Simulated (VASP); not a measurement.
# P (R-3m) in VASP: further runs

P is run at these levels: PBE-based screened hybrid with 5 % exact exchange, PBE-based screened hybrid with 10 % exact exchange, PBE-based screened hybrid with 15 % exact exchange, PBE-based screened hybrid with 20 % exact exchange, PBE-based screened hybrid with 25 % exact exchange; tasks: single point.

Everything below comes from runs of VASP 6.6.1. Logs are shortened: lines on timing, memory, paths and dates and some standing lists are left out, and cuts for length are marked.

### Step 1. The cell of the first run

It takes space group R-3m (No. 166, trigonal). Conventional cell: a = 3.451 Å, b = 3.451 Å, c = 9.389 Å, α = 90.00°, β = 90.00°, γ = 120.00°. P (site symmetry 3m) has 6 P at 2.29 to 2.82 Å within 3.0 Å.

### Step 2. Single point, PBE-based screened hybrid with 5 % exact exchange

File POSCAR:

```
P
1.0
    1.7257251780      0.9963478961      3.1296800121
   -1.7257251780      0.9963478961      3.1296800121
    0.0000000000     -1.9926957921      3.1296800121
P
2
Direct
    0.7729197500      0.7729197500      0.7729197500
    0.2270802500      0.2270802500      0.2270802500
```

File INCAR.step1:

```
SYSTEM = P
ALGO = Normal
EDIFF = 1E-5
ENCUT = 520
GGA = PE
ISIF = 2
ISMEAR = -1
LASPH = .TRUE.
LREAL = .FALSE.
LWAVE = .TRUE.
NBANDS = 12
NELM = 100
PREC = Accurate
SIGMA = 0.05
```

File INCAR.step2:

```
SYSTEM = P
AEXX = 0.05
ALGO = Normal
EDIFF = 1E-6
ENCUT = 520
GGA = PE
HFSCREEN = 0.2
ISIF = 2
ISMEAR = -1
ISTART = 1
LASPH = .TRUE.
LCHARG = .TRUE.
LELF = .TRUE.
LHFCALC = .TRUE.
LREAL = .FALSE.
LVHAR = .TRUE.
LWAVE = .FALSE.
NBANDS = 12
NELM = 100
PREC = Accurate
PRECFOCK = Normal
SIGMA = 0.05
```

File KPOINTS:

```
k-points
0
G
  5 5 5
  0 0 0
```

Potentials or basis: VASP PAW PBE potentials, release 64 (P).

Started as:

```sh
$ cat potpaw_PBE.64/P/POTCAR > POTCAR
$ cp INCAR.step1 INCAR
$ mpirun -np 1 vasp_std > vasp.out
$ cp INCAR.step2 INCAR
$ mpirun -np 1 vasp_std > vasp.out
```

OUTCAR:

```text
SYSTEM = P
   AEXX = 0.05
   EDIFF = 1E-6
   ENCUT = 520
   GGA = PE
   HFSCREEN = 0.2
   ISIF = 2
   ISMEAR = -1
   ISTART = 1
   LASPH = .TRUE.
   LHFCALC = .TRUE.
   LREAL = .FALSE.
   NELM = 100
   PREC = Accurate
   PRECFOCK = Normal

 ion  position               nearest neighbor table
   1  0.773  0.773  0.773-   2 2.29   2 2.29   2 2.29   2 2.82   2 2.82   2 2.82
   2  0.227  0.227  0.227-   1 2.29   1 2.29   1 2.29   1 2.82   1 2.82   1 2.82

  LATTYP: Found a trigonal (rhomboedric) cell.
 ALAT       =     3.7102201415
 COS(alpha) =     0.5673129383

  Lattice vectors:

 A1 = (   1.7257251780,   0.9963478961,   3.1296800121)
 A2 = (  -1.7257251780,   0.9963478961,   3.1296800121)
 A3 = (   0.0000000000,  -1.9926957921,   3.1296800121)

Analysis of symmetry for initial positions (statically):
=====================================================================
 Subroutine PRICEL returns:
 Original cell was already a primitive cell.

 Routine SETGRP: Setting up the symmetry group for a
 trigonal (rhombohedral) supercell.

 Subroutine GETGRP returns: Found 12 space group operations
 (whereof 12 operations were pure point group operations)
 out of a pool of 12 trial point group operations.

The static configuration has the point symmetry D_3d.

Analysis of symmetry for dynamics (positions and initial velocities):
=====================================================================
 Subroutine PRICEL returns:
 Original cell was already a primitive cell.

 Routine SETGRP: Setting up the symmetry group for a
 trigonal (rhombohedral) supercell.

 Subroutine GETGRP returns: Found 12 space group operations
 (whereof 12 operations were pure point group operations)
 out of a pool of 12 trial point group operations.

The dynamic configuration has the point symmetry D_3d.

 Subroutine INISYM returns: Found 12 space group operations
 (whereof 12 operations are pure point group operations),
 and found     1 'primitive' translations

----------------------------------------------------------------------------------------

                                     Primitive cell

  volume of cell :      32.2875

  direct lattice vectors                    reciprocal lattice vectors
     1.725725178  0.996347896  3.129680012     0.289733271  0.167277582  0.106507161
    -1.725725178  0.996347896  3.129680012    -0.289733271  0.167277582  0.106507161
     0.000000000 -1.992695792  3.129680012     0.000000000 -0.334555164  0.106507161

  length of vectors
     3.710220141  3.710220141  3.710220141     0.351099605  0.351099605  0.351099605

  position of ions in fractional coordinates (direct lattice)
     0.772919750  0.772919750  0.772919750
     0.227080250  0.227080250  0.227080250

  ion indices of the primitive-cell ions
   primitive index   ion index
                 1           1
                 2           2

----------------------------------------------------------------------------------------

 KPOINTS: k-points

Automatic generation of k-mesh.
 Grid dimensions read from file:
 generate k-points for:    5    5    5

 Generating k-lattice:

  Cartesian coordinates                     Fractional coordinates (reciprocal lattice)
     0.057946654  0.033455516  0.021301432     0.200000000  0.000000000 -0.000000000
    -0.057946654  0.033455516  0.021301432     0.000000000  0.200000000 -0.000000000
     0.000000000 -0.066911033  0.021301432     0.000000000  0.000000000  0.200000000

  Length of vectors
     0.070219921  0.070219921  0.070219921

  Shift w.r.t. Gamma in fractional coordinates (k-lattice)
     0.000000000  0.000000000  0.000000000

 Subroutine IBZKPT returns following result:
 ===========================================

 Found     19 irreducible k-points:

 Following reciprocal coordinates:
            Coordinates               Weight
  0.000000  0.000000  0.000000      1.000000
  0.200000 -0.000000 -0.000000      6.000000
  0.400000  0.000000  0.000000      6.000000
  0.200000  0.200000 -0.000000      6.000000
  0.400000  0.200000 -0.000000     12.000000
 -0.400000  0.200000 -0.000000     12.000000
[... 11 lines left out ...]
  0.400000  0.400000  0.400000      2.000000
 -0.400000  0.400000  0.400000      6.000000
   k-points           NKPTS =     19   k-points in BZ     NKDIM =    125   number of bands    NBANDS=     12
   number of dos      NEDOS =    301   number of ions     NIONS =      2
   total plane-waves  NPLWV =  21952
   dimension x,y,z NGX =    28 NGY =   28 NGZ =   28
   dimension x,y,z NGXF=    56 NGYF=   56 NGZF=   56
   ions per type =               2
   NGX,Y,Z   is equivalent  to a cutoff of  12.55, 12.55, 12.55 a.u.
   NGXF,Y,Z  is equivalent  to a cutoff of  25.09, 25.09, 25.09 a.u.
 SYSTEM =  P
   PREC   = accura    normal or accurate (medium, high low for compatibility)
   ISTART =      1    job   : 0-new  1-cont  2-samecut
   ICHARG =      0    charge: 1-file 2-atom 10-const
   ISPIN  =      1    spin polarized calculation?
   LNONCOLLINEAR =      F non collinear calculations
   LSORBIT =      F    spin-orbit coupling
   LASPH  =      T    aspherical Exc in radial PAW
   ENCUT  =  520.0 eV  38.22 Ry    6.18 a.u.   6.90  6.90  6.90*2*pi/ulx,y,z
   NELM   =    100;   NELMIN=  2; NELMDL=  0     # of ELM steps
   EDIFF  = 0.1E-05   stopping-criterion for ELM
   LREAL  =      F    real-space projection
   EDIFFG = 0.1E-04   stopping-criterion for IOM
   NSW    =      0    number of steps for IOM
   IBRION =     -1    ionic relax: 0-MD 1-quasi-New 2-CG
   NFREE  =      0    steps in history (QN), initial steepest desc. (CG)
   ISIF   =      2    stress and relaxation
   ISYM   =      3    0-nonsym 1-usesym 2-fastsym
   POTIM  = 0.5000    time-step for ionic-motion
   TEBEG  =    0.0;   TEEND  =   0.0 temperature during run
   PSTRESS=    0.0 pullay stress
   NELECT =      10.0000    total number of electrons
   NUPDOWN=      -1.0000    fix difference up-down
   EMIN   =  10.00;   EMAX   =-10.00  energy-range for DOS
   EFERMI =   0.00;   METHOD = LEGACY
   ISMEAR =    -1;   SIGMA  =   0.05  broadening in eV -4-tet -1-fermi 0-gaus
   EFERMI_NEDOS =   21; number of points for ismear=-14 and -15
   IALGO  =     38    algorithm
   IMIX   =      1    mixing-type and parameters
     AMIX     =   0.40;   BMIX     =  1.00
     AMIX_MAG =   1.60;   BMIX_MAG =  1.00
  volume/ion in A,a.u.               =      16.14       108.94
  Fermi-wavevector in a.u.,A,eV,Ry     =   1.107636  2.093128 16.692396  1.226857
  Thomas-Fermi vector in A             =   2.244152
   LORBIT       =      0    0 simple, 1 ext, 2 COOP (PROOUT), +10 PAW based schemes
   GGA     = PE    functional components
   LHFCALC =     T    Hartree Fock is set to
   PRECFOCK=normal    Normal, Fast or Accurate (Low or Medium for compatibility)
   ENCUT4O =  -1.0   cutoff for four orbital integrals eV
   NKREDX  =     1    reduce k-point grid by
   NKREDY  =     1    reduce k-point grid by
   NKREDZ  =     1    reduce k-point grid by
   AEXX    =    0.0500 exact exchange contribution
   HFSCREEN=    0.2000 screening length (either q_TF or 0.3 A-1)
   HFSCREENC=   0.2000 screening length for correlation (either q_TF or 0.3 A-1)
   ENCUTFOCK=  -1.0 apply spherical cutoff to Coloumb kernel
   IVDW    =     0    specifies the selected vdW correction
   LEPSILON=     F    determine dielectric tensor
   LRPA    =     F    only Hartree local field effects (RPA)
 non-spin polarized calculation
  energy-cutoff  :      520.00
  volume of cell :       32.29
 maximum number of plane-waves:       885
  NGX = 24; NGY = 24; NGZ = 24

 number of electron      10.0000000 magnetization

 Free energy of the ion-electron system (eV)
  ---------------------------------------------------
  ext. energy  EPLUGINS =         0.00000000
  ---------------------------------------------------
  free energy    TOTEN  =       -11.08592464 eV

  energy without entropy =      -11.08089802  energy(sigma->0) =      -11.08341133

 E-fermi :   9.0142     XC(G=0): -10.3801

 val. band max:        8.8343926190   @ k =   0.4000   0.2000   0.2000
 cond. band min:       9.0734518933   @ k =   0.4000   0.0000   0.0000
 fundamental gap:      0.2390592743
 Fermi energy:         9.0141720845

 k-point     1 :       0.0000    0.0000    0.0000
  band No.  band energies     occupation
      1      -7.9596      2.00000
      2       5.2365      2.00000
      3       5.6996      2.00000
      4       5.9690      2.00000
      5       5.9690      2.00000
      6      10.4136      0.00000
      7      11.7244      0.00000
      8      11.7244      0.00000
      9      14.9042      0.00000
     10      14.9042      0.00000
     11      16.2434      0.00000
     12      16.2473      0.00000

 k-point     2 :       0.2000   -0.0000   -0.0000
  band No.  band energies     occupation
      1      -7.3015      2.00000
      2       1.8858      2.00000
      3       5.4406      2.00000
      4       5.5518      2.00000
      5       7.3316      2.00000
      6      10.6210      0.00000
      7      11.1110      0.00000
      8      11.3551      0.00000
      9      13.9806      0.00000
     10      14.7836      0.00000
     11      14.8365      0.00000
     12      19.8304      0.00000

 k-point     3 :       0.4000    0.0000    0.0000
  band No.  band energies     occupation
      1      -5.3991      2.00000
      2      -2.0356      2.00000
      3       5.0672      2.00000
      4       5.4135      2.00000
      5       8.1098      2.00000
      6       9.0735      0.46809
      7       9.5173      0.00009
      8       9.7543      0.00000
      9      16.5639      0.00000
     10      18.1227      0.00000
     11      18.4580      0.00000
     12      21.2254      0.00000
[... 211 lines left out ...]
 k-point    18 :       0.4000    0.4000    0.4000
  band No.  band energies     occupation
      1      -6.2963      2.00000
      2      -1.6747      2.00000
      3       6.0285      2.00000
      4       6.0285      2.00000
      5       9.0956      0.32818
      6       9.0956      0.32817
      7       9.1764      0.07500
      8      11.3271      0.00000
      9      17.0937      0.00000
     10      17.6835      0.00000
     11      17.6835      0.00000
     12      22.2275      0.00000

 k-point    19 :      -0.4000    0.4000    0.4000
  band No.  band energies     occupation
      1      -5.4578      2.00000
      2      -1.7429      2.00000
      3       2.6835      2.00000
      4       5.0027      2.00000
      5       7.2792      2.00000
      6      10.4736      0.00000
      7      11.7036      0.00000
      8      13.7948      0.00000
      9      16.1214      0.00000
     10      17.5798      0.00000
     11      18.5827      0.00000
     12      21.6771      0.00000

------------------------ aborting loop because EDIFF is reached ----------------------------------------

  FORCE on cell =-STRESS in cart. coord.  units (eV):
  Direction    XX          YY          ZZ          XY          YZ          ZX
  --------------------------------------------------------------------------------------
  -------------------------------------------------------------------------------------
  Total        0.3213451      0.3213451      0.0790462      0.0000000      0.0000000     -0.0000000
  in kB       15.9458791     15.9458791      3.9224517      0.0000000      0.0000000     -0.0000000
  external PRESSURE =      11.9380699 kB  Pullay stress =       0.0000000 kB

 VOLUME and BASIS-vectors are now :
 -----------------------------------------------------------------------------
  energy-cutoff  :      520.00
  volume of cell :       32.29
      direct lattice vectors                 reciprocal lattice vectors
     1.725725178  0.996347896  3.129680012     0.289733271  0.167277582  0.106507161
    -1.725725178  0.996347896  3.129680012    -0.289733271  0.167277582  0.106507161
     0.000000000 -1.992695792  3.129680012     0.000000000 -0.334555164  0.106507161

 POSITION                                       TOTAL-FORCE (eV/Angst)
 -----------------------------------------------------------------------------------
      0.00000      0.00000      7.25697         0.000000      0.000000      0.013734
      0.00000      0.00000      2.13207         0.000000     -0.000000     -0.013734
 -----------------------------------------------------------------------------------
    total drift:                               -0.000000      0.000000      0.000000

  FREE ENERGIE OF THE ION-ELECTRON SYSTEM (eV)
  ---------------------------------------------------
  free  energy   TOTEN  =       -11.0859246407 eV

  energy  without entropy=      -11.0808980196  energy(sigma->0) =      -11.08341133
```

Run time: 7.4 min. Hardware: 1 thread of Intel Xeon Platinum 8259CL at 2.50GHz (Skylake/Cascade Lake), shared host; peak memory 0.25 GiB.

Results:

| Property | Result |
| --- | --- |
| Free energy | -11.0859 eV |
| Pressure | 1.2 GPa |
| Largest force | 0.014 eV/Å |
| Band gap on the k mesh | zero (bands 5 and 6 overlap by 0.02 eV) |

Forces on the atoms (eV/Å):
```
P    0.000  0.000  0.014
P    0.000  0.000 -0.014
```

Caveat: the k points lie up to 0.44 Å⁻¹ apart; the PAW data sets were made with another functional, which shifts forces and pressure a little.

### Step 3. Single point, PBE-based screened hybrid with 10 % exact exchange

POSCAR is that of step 2.

File INCAR.step1:

```
SYSTEM = P
ALGO     = Normal         ! electronic algorithm
EDIFF    = 1E-5           ! SCF threshold, eV
ENCUT    = 520            ! plane-wave cutoff, eV
GGA      = PE             ! functional
ISIF     = 2              ! what is computed and relaxed
ISMEAR   = -1             ! smearing method
LASPH    = .TRUE.         ! aspherical terms in the spheres
LCHARG   = .FALSE.        ! write CHGCAR
LREAL    = .FALSE.        ! projectors in reciprocal space
LWAVE    = .TRUE.         ! write WAVECAR
NBANDS   = 12             ! bands
NELM     = 100            ! most SCF steps
PREC     = Accurate       ! precision mode
SIGMA    = 0.05           ! smearing width, eV
```

File INCAR.step2:

```
SYSTEM = P
AEXX     = 0.1            ! exact-exchange fraction
ALGO     = Normal         ! electronic algorithm
EDIFF    = 1E-6           ! SCF threshold, eV
ENCUT    = 520            ! plane-wave cutoff, eV
GGA      = PE             ! functional
HFSCREEN = 0.2            ! screening, 1/A
ISIF     = 2              ! what is computed and relaxed
ISMEAR   = -1             ! smearing method
ISTART   = 1            
LASPH    = .TRUE.         ! aspherical terms in the spheres
LCHARG   = .FALSE.        ! write CHGCAR
LHFCALC  = .TRUE.         ! exact exchange
LREAL    = .FALSE.        ! projectors in reciprocal space
LWAVE    = .FALSE.        ! write WAVECAR
NBANDS   = 12             ! bands
NELM     = 100            ! most SCF steps
PREC     = Accurate       ! precision mode
PRECFOCK = Normal       
SIGMA    = 0.05           ! smearing width, eV
```

KPOINTS is that of step 2.

Potentials or basis: VASP PAW PBE potentials, release 64 (P).

Started as:

```sh
$ cat potpaw_PBE.64/P/POTCAR > POTCAR
$ cp INCAR.step1 INCAR
$ mpirun -np 1 vasp_std > vasp.out
$ cp INCAR.step2 INCAR
$ mpirun -np 1 vasp_std > vasp.out
```

Wall time 8.4 min (1 thread of Intel Xeon Platinum 8259CL at 2.50GHz (Skylake/Cascade Lake), shared host); peak memory 0.25 GiB.

The run converged. Its results:

| Item | Value |
| --- | --- |
| Free energy | -11.4975 eV |
| Pressure | 0.5 GPa |
| Largest force | 0.076 eV/Å |
| Band gap on the k mesh | zero (bands 5 and 6 overlap by 0.02 eV) |

Forces in eV/Å, atoms in the order of the input:
```
P    0.000  0.000  0.076
P    0.000  0.000 -0.076
```

Stress tensor (GPa, compression positive):
```
 0.81  0.00  0.00
 0.00  0.81  0.00
 0.00  0.00 -0.09
```

Levels at points of the mesh, in eV from the Fermi level:
```csv
k point,band 1,band 2,band 3,band 4,band 5,band 6,band 7,band 8,band 9,band 10
"(0.00, 0.00, 0.00)",-17.42,-3.91,-3.47,-3.19,-3.19,1.44,2.78,2.78,5.99,5.99
```

Caveat: the k points lie up to 0.44 Å⁻¹ apart; the PAW data sets were made with another functional, which shifts forces and pressure a little.

(Part 1 of 2 ends here.)

The gap in the log of VASP goes by the Fermi energy; the results here count the filled bands.